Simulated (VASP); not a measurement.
# Ba2AlO (P4/mmm) in VASP: single point with PBE

Aim: the single point of Ba2AlO with PBE.

Everything below comes from runs of VASP 6.6.1. Logs are shortened: lines on timing, memory, paths and dates and some standing lists are left out, and cuts for length are marked.

## Step 1: The cell of the first run

It takes space group P4/mmm (No. 123, tetragonal). The conventional cell has a = 3.450 Å, b = 3.450 Å, c = 8.660 Å, α = 90.00°, β = 90.00°, γ = 90.00°. Within 3.9 Å of Ba (site symmetry 4mm) lie 4 O at 2.93 Å and 5 Ba at 3.24 to 3.45 Å and 4 Al at 3.65 Å. Within 4.5 Å of Al (site symmetry 4/mmm) lie 4 Al at 3.45 Å and 8 Ba at 3.65 Å and 2 O at 4.33 Å. Within 3.9 Å of O (site symmetry 4/mmm) lie 8 Ba at 2.93 Å and 4 O at 3.45 Å.

The cell was generated, and may not be a known phase.

## Step 2: Single point, PBE

INCAR

```
ALGO = Normal ; EDIFF = 1E-6
ENCUT = 1340 ; GGA = PE
GGA_COMPAT = False ; ISIF = 2
ISMEAR = 0 ; LASPH = True
LCHARG = False ; LREAL = False
LWAVE = False ; NBANDS = 22
NELM = 120 ; PREC = Accurate
SIGMA = 0.1
```

KPOINTS

```
k-points
0
Gamma
  6 6 2
```

POSCAR

```
Ba2AlO
1.0
    3.4496755714      0.0000000000      0.0000000000
    0.0000000000      3.4496755714      0.0000000000
    0.0000000000      0.0000000000      8.6598532567
Ba Al O
2 1 1
Direct
    0.0000000000      0.0000000000      0.6870661007
    0.0000000000      0.0000000000      0.3129338993
    0.5000000000      0.5000000000      0.0000000000
    0.5000000000      0.5000000000      0.5000000000
```

Potentials or basis: VASP PAW PBE potentials, release 64 (Ba_sv, Al, O_h).

The run is started by

```bash
> cat potpaw_PBE.64/Ba_sv/POTCAR potpaw_PBE.64/Al/POTCAR potpaw_PBE.64/O_h/POTCAR > POTCAR
> mpirun -np 1 vasp_std > vasp.out
```

OUTCAR:

```text
EDIFF = 1E-6
   ENCUT = 1340
   GGA = PE
   ISIF = 2
   ISMEAR = 0
   LASPH = True
   LREAL = False
   NELM = 120
   PREC = Accurate

 ion  position               nearest neighbor table
   1  0.000  0.000  0.687-   4 2.93   4 2.93   4 2.93   4 2.93   2 3.24   3 3.65   3 3.65   3 3.65
                             3 3.65   2 4.73   2 4.73   2 4.73   2 4.73
   2  0.000  0.000  0.313-   4 2.93   4 2.93   4 2.93   4 2.93   1 3.24   3 3.65   3 3.65   3 3.65
                             3 3.65   1 4.73   1 4.73   1 4.73   1 4.73
   3  0.500  0.500  0.000-   1 3.65   2 3.65   1 3.65   2 3.65   1 3.65   2 3.65   1 3.65   2 3.65

   4  0.500  0.500  0.500-   1 2.93   2 2.93   1 2.93   2 2.93   1 2.93   2 2.93   1 2.93   2 2.93

  LATTYP: Found a simple tetragonal cell.
 ALAT       =     3.4496755714
 C/A-ratio  =     2.5103384586

  Lattice vectors:

 A1 = (   3.4496755714,   0.0000000000,   0.0000000000)
 A2 = (   0.0000000000,   3.4496755714,   0.0000000000)
 A3 = (   0.0000000000,   0.0000000000,   8.6598532567)

Analysis of symmetry for initial positions (statically):
=====================================================================
 Subroutine PRICEL returns:
 Original cell was already a primitive cell.

 Routine SETGRP: Setting up the symmetry group for a
 simple tetragonal supercell.

 Subroutine GETGRP returns: Found 16 space group operations
 (whereof 16 operations were pure point group operations)
 out of a pool of 16 trial point group operations.

The static configuration has the point symmetry D_4h.

Analysis of symmetry for dynamics (positions and initial velocities):
=====================================================================
 Subroutine PRICEL returns:
 Original cell was already a primitive cell.

 Routine SETGRP: Setting up the symmetry group for a
 simple tetragonal supercell.

 Subroutine GETGRP returns: Found 16 space group operations
 (whereof 16 operations were pure point group operations)
 out of a pool of 16 trial point group operations.

The dynamic configuration has the point symmetry D_4h.

 Subroutine INISYM returns: Found 16 space group operations
 (whereof 16 operations are pure point group operations),
 and found     1 'primitive' translations

----------------------------------------------------------------------------------------

[... 88 lines left out ...]
   LASPH  =      T    aspherical Exc in radial PAW
   ENCUT  = 1340.0 eV  98.49 Ry    9.92 a.u.  10.30 10.30 25.85*2*pi/ulx,y,z
   NELM   =    120;   NELMIN=  2; NELMDL= -5     # of ELM steps
   EDIFF  = 0.1E-05   stopping-criterion for ELM
   LREAL  =      F    real-space projection
   EDIFFG = 0.1E-04   stopping-criterion for IOM
   NSW    =      0    number of steps for IOM
   IBRION =     -1    ionic relax: 0-MD 1-quasi-New 2-CG
   NFREE  =      0    steps in history (QN), initial steepest desc. (CG)
   ISIF   =      2    stress and relaxation
   ISYM   =      2    0-nonsym 1-usesym 2-fastsym
   POTIM  = 0.5000    time-step for ionic-motion
   TEBEG  =    0.0;   TEEND  =   0.0 temperature during run
   PSTRESS=    0.0 pullay stress
   NELECT =      29.0000    total number of electrons
   NUPDOWN=      -1.0000    fix difference up-down
   EMIN   =  10.00;   EMAX   =-10.00  energy-range for DOS
   EFERMI =   0.00;   METHOD = LEGACY
   ISMEAR =     0;   SIGMA  =   0.10  broadening in eV -4-tet -1-fermi 0-gaus
   EFERMI_NEDOS =   21; number of points for ismear=-14 and -15
   IALGO  =     38    algorithm
   IMIX   =      4    mixing-type and parameters
     AMIX     =   0.40;   BMIX     =  1.00
     AMIX_MAG =   1.60;   BMIX_MAG =  1.00
  volume/ion in A,a.u.               =      25.76       173.86
  Fermi-wavevector in a.u.,A,eV,Ry     =   1.072799  2.027297 15.658923  1.150898
  Thomas-Fermi vector in A             =   2.208580
   LORBIT       =      0    0 simple, 1 ext, 2 COOP (PROOUT), +10 PAW based schemes
   GGA     = PE    functional components
   LHFCALC =     F    Hartree Fock is set to
   AEXX    =    0.0000 exact exchange contribution
   IVDW    =     0    specifies the selected vdW correction
   LEPSILON=     F    determine dielectric tensor
   LRPA    =     F    only Hartree local field effects (RPA)
 non-spin polarized calculation
 Gauss-broadening in eV      SIGMA  =   0.10
  energy-cutoff  :     1340.00
  volume of cell :      103.05
 maximum number of plane-waves:     11560
 NGX is ok and might be reduce to    42
   NGX = 21   NGY = 21   NGZ = 51

 number of electron      29.0000001 magnetization

 Free energy of the ion-electron system (eV)
  ---------------------------------------------------
  ext. energy  EPLUGINS =         0.00000000
  ---------------------------------------------------
  free energy    TOTEN  =       -16.19728795 eV

  energy without entropy =      -16.18374667  energy(sigma->0) =      -16.19051731

 E-fermi :   3.9246     XC(G=0):  -9.4290

 val. band max:        3.8857888484   @ k =   0.3333   0.1667   0.5000
 cond. band min:       3.9321333364   @ k =   0.0000   0.0000   0.0000
 fundamental gap:      0.0463444880
 Fermi energy:         3.9245693196

 k-point     1 :       0.0000    0.0000    0.0000
  band No.  band energies     occupation
      1     -24.7388      2.00000
      2     -24.4928      2.00000
      3     -13.5773      2.00000
      4     -10.0878      2.00000
      5      -9.1247      2.00000
      6      -8.9397      2.00000
[... 489 lines left out ...]
     21       7.1304      0.00000
     22       8.9744      0.00000

------------------------ aborting loop because EDIFF is reached ----------------------------------------

  FORCE on cell =-STRESS in cart. coord.  units (eV):
  Direction    XX          YY          ZZ          XY          YZ          ZX
  --------------------------------------------------------------------------------------
  -------------------------------------------------------------------------------------
  Total        0.8139303      0.8139303      0.8713510      0.0000000     -0.0000000      0.0000000
  in kB       12.6540848     12.6540848     13.5467982      0.0000000     -0.0000000      0.0000000
  external PRESSURE =      12.9516560 kB  Pullay stress =       0.0000000 kB

 VOLUME and BASIS-vectors are now :
 -----------------------------------------------------------------------------
  energy-cutoff  :     1340.00
  volume of cell :      103.05
      direct lattice vectors                 reciprocal lattice vectors
     3.449675571  0.000000000  0.000000000     0.289882332  0.000000000  0.000000000
     0.000000000  3.449675571  0.000000000     0.000000000  0.289882332  0.000000000
     0.000000000  0.000000000  8.659853257     0.000000000  0.000000000  0.115475398

 POSITION                                       TOTAL-FORCE (eV/Angst)
 -----------------------------------------------------------------------------------
      0.00000      0.00000      5.94989         0.000000      0.000000      0.128844
      0.00000      0.00000      2.70996         0.000000     -0.000000     -0.128844
      1.72484      1.72484      0.00000        -0.000000      0.000000      0.000000
      1.72484      1.72484      4.32993        -0.000000      0.000000      0.000000
 -----------------------------------------------------------------------------------
    total drift:                                0.000000      0.000000      0.000000

  FREE ENERGIE OF THE ION-ELECTRON SYSTEM (eV)
  ---------------------------------------------------
  free  energy   TOTEN  =       -16.1972879454 eV

  energy  without entropy=      -16.1837466704  energy(sigma->0) =      -16.19051731
```

OSZICAR:

```text
N       E                     dE             d eps       ncg     rms          rms(c)
DAV:   1     0.282290277618E+03    0.28229E+03   -0.21370E+04   880   0.238E+03
DAV:   2     0.140379288459E+02   -0.26825E+03   -0.25285E+03  1234   0.308E+02
DAV:   3    -0.179559531402E+02   -0.31994E+02   -0.31358E+02  1260   0.102E+02
DAV:   4    -0.189052913984E+02   -0.94934E+00   -0.94561E+00  1166   0.154E+01
DAV:   5    -0.189286625396E+02   -0.23371E-01   -0.23361E-01  1196   0.234E+00    0.104E+01
DAV:   6    -0.164492374184E+02    0.24794E+01   -0.14877E+01  1032   0.174E+01    0.668E+00
DAV:   7    -0.162454739082E+02    0.20376E+00   -0.18803E+00  1094   0.663E+00    0.266E+00
DAV:   8    -0.161947278836E+02    0.50746E-01   -0.23189E-01  1026   0.341E+00    0.629E-01
DAV:   9    -0.161965121418E+02   -0.17843E-02   -0.20302E-02  1312   0.887E-01    0.218E-01
DAV:  10    -0.161970855234E+02   -0.57338E-03   -0.19634E-03  1184   0.349E-01    0.974E-02
DAV:  11    -0.161972782410E+02   -0.19272E-03   -0.79389E-04  1212   0.218E-01    0.255E-02
DAV:  12    -0.161972869285E+02   -0.86875E-05   -0.88859E-05  1296   0.615E-02    0.158E-02
DAV:  13    -0.161972885467E+02   -0.16182E-05   -0.43866E-05  1238   0.509E-02    0.740E-03
DAV:  14    -0.161972879454E+02    0.60138E-06   -0.39714E-06  1030   0.188E-02
   1 F= -.16197288E+02 E0= -.16190517E+02  d E =-.135413E-01
```

Run time: 3.8 min. Hardware: 1 thread of Intel Xeon Platinum 8259CL at 2.50GHz (Skylake/Cascade Lake), shared host; peak memory 0.55 GiB.

What came out:

```yaml
Free_energy: -16.1973 eV
Pressure: 1.3 GPa
Largest_force: 0.129 eV/Å
Band_gap_on_the_k_mesh: zero (an odd number of electrons rules out a gap without spin polarisation)
```

Forces on the atoms (eV/Å):
```
Ba   0.000  0.000  0.129
Ba   0.000  0.000 -0.129
Al   0.000  0.000  0.000
O    0.000  0.000  0.000
```

Stress tensor (GPa, compression positive):
```
1.27 0.00 0.00
0.00 1.27 0.00
0.00 0.00 1.35
```

Caveat: the k points lie up to 0.36 Å⁻¹ apart, too coarse for converged energies and pressures of a metal; spin-orbit coupling is left out, which moves the levels of the heavy elements.

The gap in the log of VASP goes by the Fermi energy; the results here count the filled bands.